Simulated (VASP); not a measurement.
# BP (F-43m) in VASP: notebook, part 2 of 2

VASP 6.6.1. The steps go on from the part before.

### 3 Relaxation of cell and atoms, PBE, target pressure 25 GPa, at which the enthalpy is minimised

This run uses another cell than the first one, of 11.76 Å³/atom, 1.130 times its volume.

INCAR

```
SYSTEM = BP
  PREC = Accurate
  ENCUT = 600
  EDIFF = 1E-7
  ISMEAR = 0
  SIGMA = 0.01
  LREAL = .False.
  LASPH = .True.
  NELM = 60
  ALGO = Normal
  ISIF = 3
  LWAVE = .False.
  LCHARG = .False.
  GGA = PE
  IBRION = 2
  NSW = 80
  EDIFFG = -0.001
  PSTRESS = 250.0
```

KPOINTS

```
regular mesh
0
Gamma
  10 10 10
  0 0 0
```

POSCAR

```
BP
1.0
    0.0000000000      2.2741906187      2.2741906187
    2.2741906187      0.0000000000      2.2741906187
    2.2741906187      2.2741906187      0.0000000000
B P
1 1
Direct
    0.0000000000      0.0000000000      0.0000000000
    0.7500000000      0.7500000000      0.7500000000
```

Potentials or basis: VASP PAW PBE potentials, release 64 (B, P).

Started as:

```bash
cat potpaw_PBE.64/B/POTCAR potpaw_PBE.64/P/POTCAR > POTCAR
mpirun -np 1 vasp_std > vasp.out
```

OUTCAR:

```text
SYSTEM = BP
   PREC = Accurate
   ENCUT = 600
   EDIFF = 1E-7
   ISMEAR = 0
   LREAL = .False.
   LASPH = .True.
   NELM = 60
   ISIF = 3
   GGA = PE
   IBRION = 2
   NSW = 80
   EDIFFG = -0.001
   PSTRESS = 250.0

 ion  position               nearest neighbor table
   1  0.000  0.000  0.000-   2 1.97   2 1.97   2 1.97   2 1.97
   2  0.750  0.750  0.750-   1 1.97   1 1.97   1 1.97   1 1.97

  LATTYP: Found a face centered cubic cell.
 ALAT       =     4.5483812374

  Lattice vectors:

 A1 = (   0.0000000000,   2.2741906187,   2.2741906187)
 A2 = (   2.2741906187,   0.0000000000,   2.2741906187)
 A3 = (   2.2741906187,   2.2741906187,   0.0000000000)

Analysis of symmetry for initial positions (statically):
=====================================================================
 Subroutine PRICEL returns:
 Original cell was already a primitive cell.

 Routine SETGRP: Setting up the symmetry group for a
 face centered cubic supercell.

 Subroutine GETGRP returns: Found 24 space group operations
 (whereof 24 operations were pure point group operations)
 out of a pool of 48 trial point group operations.

The static configuration has the point symmetry T_d .

Analysis of symmetry for dynamics (positions and initial velocities):
=====================================================================
 Subroutine PRICEL returns:
 Original cell was already a primitive cell.

 Routine SETGRP: Setting up the symmetry group for a
 face centered cubic supercell.

 Subroutine GETGRP returns: Found 24 space group operations
 (whereof 24 operations were pure point group operations)
 out of a pool of 48 trial point group operations.

The dynamic configuration has the point symmetry T_d .

 Subroutine INISYM returns: Found 24 space group operations
 (whereof 24 operations are pure point group operations),
 and found     1 'primitive' translations

----------------------------------------------------------------------------------------

[... 116 lines left out ...]
   LORBIT       =      0    0 simple, 1 ext, 2 COOP (PROOUT), +10 PAW based schemes
   GGA     = PE    functional components
   LHFCALC =     F    Hartree Fock is set to
   AEXX    =    0.0000 exact exchange contribution
   IVDW    =     0    specifies the selected vdW correction
   LEPSILON=     F    determine dielectric tensor
   LRPA    =     F    only Hartree local field effects (RPA)
 conjugate gradient relaxation of ions
 non-spin polarized calculation
 Gauss-broadening in eV      SIGMA  =   0.01
  energy-cutoff  :      600.00
  volume of cell :       23.52
 maximum number of plane-waves:       801
 NGX is ok and might be reduce to    28
   NGX = 13   NGY = 13   NGZ = 13

--------------------------------------- Ionic step        1  -------------------------------------------

 number of electron       8.0000000 magnetization

 Free energy of the ion-electron system (eV)
  ---------------------------------------------------
  ext. energy  EPLUGINS =         0.00000000
  ---------------------------------------------------
  free energy    TOTEN  =       -12.93247032 eV

  energy without entropy =      -12.93247032  energy(sigma->0) =      -12.93247032

------------------------ aborting loop because EDIFF is reached ----------------------------------------

  FORCE on cell =-STRESS in cart. coord.  units (eV):
  Direction    XX          YY          ZZ          XY          YZ          ZX
  --------------------------------------------------------------------------------------
  -------------------------------------------------------------------------------------
  Total       -0.0321804     -0.0321804     -0.0321804      0.0000000      0.0000000     -0.0000000
  in kB       -2.1917522     -2.1917522     -2.1917522      0.0000000      0.0000000     -0.0000000
  external PRESSURE =    -252.1917522 kB  Pullay stress =     250.0000000 kB
[... 25 lines left out ...]
--------------------------------------- Ionic step        2  -------------------------------------------

 number of electron       8.0000000 magnetization

 E-fermi :  11.0380     XC(G=0): -12.1217

 val. band max:       10.9621669264   @ k =   0.0000   0.0000   0.0000
 cond. band min:      11.6901144071   @ k =   0.5000   0.5000   0.0000
 fundamental gap:      0.7279474807
 Fermi energy:        11.0379714173

 k-point     1 :       0.0000    0.0000    0.0000
  band No.  band energies     occupation
      1      -7.1222      2.00000
      2      10.9622      2.00000
      3      10.9622      2.00000
      4      10.9622      2.00000
      5      14.9807      0.00000
      6      14.9807      0.00000
      7      14.9807      0.00000
      8      22.6905      0.00000
[... 442 lines left out ...]
--------------------------------------- Ionic step        7  -------------------------------------------

 number of electron       8.0000000 magnetization

 Free energy of the ion-electron system (eV)
  ---------------------------------------------------
  ext. energy  EPLUGINS =         0.00000000
  ---------------------------------------------------
  free energy    TOTEN  =       -12.74074806 eV

  energy without entropy =      -12.74074806  energy(sigma->0) =      -12.74074806

 E-fermi :   8.9750     XC(G=0): -11.4173

 val. band max:        8.8706094250   @ k =   0.0000   0.0000   0.0000
 cond. band min:       9.9448050329   @ k =   0.4000   0.4000   0.0000
 fundamental gap:      1.0741956079
 Fermi energy:         8.9749559867

 k-point     1 :       0.0000    0.0000    0.0000
  band No.  band energies     occupation
      1      -7.6690      2.00000
      2       8.8706      2.00000
      3       8.8706      2.00000
      4       8.8706      2.00000
      5      12.4756      0.00000
      6      12.4756      0.00000
      7      12.4756      0.00000
      8      18.0848      0.00000
[... 286 lines left out ...]
  energy  without entropy=      -12.7407480621  energy(sigma->0) =      -12.74074806

  enthalpy is  TOTEN    =        -9.4977525768 eV   P V=        3.2429954853

 reached required accuracy - stopping structural energy minimisation
```

OSZICAR:

```text
N       E                     dE             d eps       ncg     rms          rms(c)
DAV:   1     0.127670051258E+02    0.12767E+02   -0.45488E+03   752   0.102E+03
DAV:   2    -0.133197623221E+02   -0.26087E+02   -0.24269E+02  1208   0.117E+02
DAV:   3    -0.136247816237E+02   -0.30502E+00   -0.30502E+00   864   0.166E+01
[... 58 lines left out ...]
       N       E                     dE             d eps       ncg     rms          rms(c)
DAV:   1    -0.127407822788E+02    0.66398E-02   -0.12258E-03   824   0.289E-01    0.467E-02
DAV:   2    -0.127407552177E+02    0.27061E-04   -0.50434E-05  1016   0.483E-02    0.253E-02
DAV:   3    -0.127407480120E+02    0.72057E-05   -0.17965E-05   832   0.246E-02    0.733E-03
DAV:   4    -0.127407480621E+02   -0.50123E-07   -0.46088E-07   944   0.547E-03
   7 F= -.94977526E+01 E0= -.94977526E+01  d E =-.607003E-04
```

CONTCAR:

```text
BP
   1.00000000000000
    -0.0000000000000000    2.1822054732906584    2.1822054732906584
     2.1822054732906584    0.0000000000000000    2.1822054732906584
     2.1822054732906584    2.1822054732906584   -0.0000000000000000
  B               P
     1     1
Direct
     0.0000000000000000    0.0000000000000000    0.0000000000000000
     0.7500000000000000    0.7500000000000000    0.7500000000000000

  0.00000000E+00  0.00000000E+00  0.00000000E+00
  0.00000000E+00  0.00000000E+00  0.00000000E+00
```

Wall time 32 s (1 thread of Intel Xeon 6975P-C, shared host); peak memory 0.16 GiB.

Results:

```
Free energy                                            : -12.7407 eV
Relaxed volume                                         : 10.39 Å³/atom
Relaxed cell                                           : a = 3.086 Å, b = 3.086 Å, c = 3.086 Å, α = 60.00°, β = 60.00°, γ = 60.00°
Space group after relaxing (to 0.05 Å)                 : F-43m (No. 216)
Energy change on relaxing (the enthalpy is what falls) : +95.9 meV/atom
Ionic steps                                            : 7
Pressure after relaxing                                : 25.0 GPa
Band gap on the k mesh                                 : 1.07 eV, indirect (least direct gap 3.60 eV)
```

The path:
```
step  energy change (eV)  largest force (eV/Å)  pressure (GPa)  volume (Å³)
   1              0.0000                0.0000           -0.22        23.52
   2              1.0906                0.0000           75.96        17.77
   3              0.1771                0.0000           23.86        20.88
   4              0.1898                0.0000           24.86        20.80
   5              0.1980                0.0000           25.48        20.74
   6              0.1850                0.0000           24.49        20.83
   7              0.1917                0.0000           25.00        20.78
```

Final structure:
```yaml
crystal:
  lattice:
    - [0.00000, 2.18221, 2.18221]
    - [2.18221, 0.00000, 2.18221]
    - [2.18221, 2.18221, 0.00000]
  atoms:
    - { symbol: B, position: [0.00000, 0.00000, 0.00000] }
    - { symbol: P, position: [0.75000, 0.75000, 0.75000] }
```

Levels at points of the mesh, in eV from the valence-band top:
```
           k point  band 1  band 2  band 3  band 4  band 5  band 6  band 7  band 8
(0.00, 0.00, 0.00)  -16.54    0.00    0.00    0.00    3.61    3.61    3.61    9.21
(0.50, 0.00, 0.00)  -12.75   -9.90   -1.89   -1.89    4.51    4.79    4.79   10.53
(0.50, 0.50, 0.00)  -11.05   -9.20   -4.54   -4.54    1.09    1.56   13.25   13.25
```

Caveat: the cell is relaxed towards a set pressure, so the enthalpy falls and the energy may rise.

### 4 Single point, PBE

INCAR

```
SYSTEM = BP
PREC = Accurate
ENCUT = 520
EDIFF = 1E-6
ISMEAR = 0
SIGMA = 0.05
LREAL = .FALSE.
LASPH = .TRUE.
NELM = 100
ALGO = Normal
ISIF = 2
LWAVE = .FALSE.
LCHARG = .FALSE.
GGA = PE
NBANDS = 21
```

KPOINTS

```
Automatic mesh
0
G
  12 12 4
  0 0 0
```

POSCAR

```
BP
1.0
    3.2161365136      0.0000000000      0.0000000000
   -1.6080682568      2.7852559228      0.0000000000
    0.0000000000      0.0000000000      7.8778934015
B P
3 3
Direct
    0.0000000000      0.0000000000      0.0000000000
    0.3333333333      0.6666666667      0.3333333333
    0.6666666667      0.3333333333      0.6666666667
    0.6666666667      0.3333333333      0.4166666667
    0.3333333333      0.6666666667      0.0833333333
    0.0000000000      1.0000000000      0.7500000000
```

Started as:

```bash
cat potpaw_PBE.64/B/POTCAR potpaw_PBE.64/P/POTCAR > POTCAR
mpirun -np 1 vasp_std > vasp.out
```

Run time: 2.3 min. Hardware: 1 thread of AMD EPYC 7R13, shared host; peak memory 0.19 GiB.

Results (log left out):

- Free energy: -38.7936 eV
- Pressure: -0.2 GPa
- Band gap on the k mesh: 1.30 eV

Levels at points of the mesh, in eV from the valence-band top:
```csv
k point,band 10,band 11,band 12,band 13,band 14,band 15
"(0.00, 0.00, 0.00)",0.00,0.00,0.00,3.39,3.39,3.39
"(0.50, 0.00, 0.00)",-3.57,-2.56,-2.56,1.35,1.67,3.29
"(0.00, 0.00, 0.50)",-0.66,-0.66,-0.66,3.74,4.00,4.00
"(0.50, 0.00, 0.50)",-3.67,-1.75,-1.75,1.93,1.93,3.74
```

A k mesh can miss the band edges.

### 5 Single point, PBE

This run uses another cell than the first one, of 11.68 Å³/atom, 1.123 times its volume.

INCAR

```
SYSTEM = BP
PREC = Accurate ; ENCUT = 500
EDIFF = 1E-6 ; ISMEAR = 0
SIGMA = 0.1 ; LREAL = .False.
LASPH = .True. ; NELM = 120
ALGO = Normal ; ISIF = 2
LWAVE = .False. ; LCHARG = .False.
GGA = PE ; NBANDS = 11
GGA_COMPAT = .False.
```

KPOINTS

```
Automatic mesh
0
Gamma
  6 6 6
  0 0 0
```

POSCAR

```
BP
1.0
    0.0000000000      2.2690000000      2.2690000000
    2.2690000000      0.0000000000      2.2690000000
    2.2690000000      2.2690000000      0.0000000000
B P
1 1
Direct
    0.0000000000      0.0000000000      0.0000000000
    0.2500000000      0.2500000000      0.2500000000
```

Started as:

```bash
cat potpaw_PBE.64/B/POTCAR potpaw_PBE.64/P/POTCAR > POTCAR
mpirun -np 1 vasp_std > vasp.out
```

Run time: 5.9 s. Hardware: 1 thread of Intel Xeon 8259CL, shared host; peak memory 0.13 GiB.

It converged, with:

- Free energy: -12.9130 eV
- Pressure: 1.0 GPa
- Band gap on the k mesh: 1.33 eV, indirect (least direct gap 3.40 eV)

Levels at points of the mesh, in eV from the valence-band top:
| k point | band 1 | band 2 | band 3 | band 4 | band 5 | band 6 | band 7 | band 8 |
| --- | --- | --- | --- | --- | --- | --- | --- | --- |
| (0.00, 0.00, 0.00) | -15.46 | 0.00 | 0.00 | 0.00 | 3.40 | 3.40 | 3.40 | 7.37 |
| (0.50, 0.00, 0.00) | -12.14 | -9.04 | -1.76 | -1.76 | 3.78 | 4.71 | 4.71 | 10.12 |
| (0.50, 0.50, 0.00) | -10.61 | -8.58 | -4.12 | -4.12 | 1.33 | 1.66 | 12.12 | 12.12 |

A k mesh can miss the band edges. A hybrid or GW would open this gap; PBE tends to underestimate it.

### 6 Single point, PBE

This run uses another cell than the first one, of 12.47 Å³/atom, 1.198 times its volume.

INCAR

```
ALGO     = Normal         # electronic algorithm
EDIFF    = 1E-6           # SCF threshold, eV
ENCUT    = 500            # plane-wave cutoff, eV
GGA      = PE             # functional
GGA_COMPAT= False        
ISIF     = 2              # what is computed and relaxed
ISMEAR   = 0              # smearing method
LASPH    = True           # aspherical terms in the spheres
LCHARG   = False          # write CHGCAR
LREAL    = False          # projectors in reciprocal space
LWAVE    = False          # write WAVECAR
NBANDS   = 11             # bands
NELM     = 120            # most SCF steps
PREC     = Accurate       # precision mode
SIGMA    = 0.02           # smearing width, eV
```

KPOINTS

```
k-points
0
Gamma
  10 10 10
```

POSCAR

```
BP
1.0
    0.0000000000      2.3187544630      2.3187544630
    2.3187544630      0.0000000000      2.3187544630
    2.3187544630      2.3187544630      0.0000000000
B P
1 1
Direct
    0.0000000000      0.0000000000      0.0000000000
    0.2500000000      0.2500000000      0.2500000000
```

Potentials or basis: VASP PAW PBE potentials, release 64 (B, P).

Started as:

```bash
cat potpaw_PBE.64/B/POTCAR potpaw_PBE.64/P/POTCAR > POTCAR
mpirun -np 1 vasp_std > vasp.out
```

It took 5.9 s on 1 thread of AMD EPYC 9R45 (Zen 5), shared host; peak memory 0.11 GiB.

It converged, with:

| Quantity | Value |
| --- | --- |
| Free energy | -12.8905 eV |
| Pressure | -8.6 GPa |
| Band gap on the k mesh | 1.33 eV, indirect (least direct gap 3.31 eV) |

Levels at points of the mesh, in eV from the valence-band top:
```
           k point  band 1  band 2  band 3  band 4  band 5  band 6  band 7  band 8
(0.00, 0.00, 0.00)  -14.89    0.00    0.00    0.00    3.31    3.31    3.31    6.41
(0.50, 0.00, 0.00)  -11.81   -8.58   -1.68   -1.68    3.40    4.67    4.67    9.90
(0.50, 0.50, 0.00)  -10.38   -8.25   -3.88   -3.88    1.46    1.72   11.52   11.52
```

### 7 Overview

```csv
task,cell,k mesh,cutoff (eV),smearing,gap on the mesh (eV),pressure (GPa)
single point,"a = 3.088 Å, angles 60.0°, 2 atoms",10 × 10 × 10,520,gaussian 0.01 eV,1.08,24.6
relaxation of cell and atoms,"relaxed to 25 GPa from a = 3.216 Å, angles 60.0°, 2 atoms",10 × 10 × 10,600,gaussian 0.01 eV,1.07,25.0
single point,"a = 3.216, b = 3.216, c = 7.878 Å, angles 90.0, 90.0, 120.0°, 6 atoms",12 × 12 × 4,520,gaussian 0.05 eV,1.30,-0.2
single point,"a = 3.209 Å, angles 60.0°, 2 atoms",6 × 6 × 6,500,gaussian 0.1 eV,1.33,1.0
single point,"a = 3.279 Å, angles 60.0°, 2 atoms",10 × 10 × 10,500,gaussian 0.02 eV,1.33,-8.6
```

Alike in all rows: level PBE; potentials or basis VASP PAW PBE potentials, release 64 (B, P); no spin polarisation.

Caveats: the cell is relaxed towards a set pressure, so the enthalpy falls and the energy may rise (some runs).

Total energies depend on the potentials used, so only differences within one code and one set of settings carry meaning.
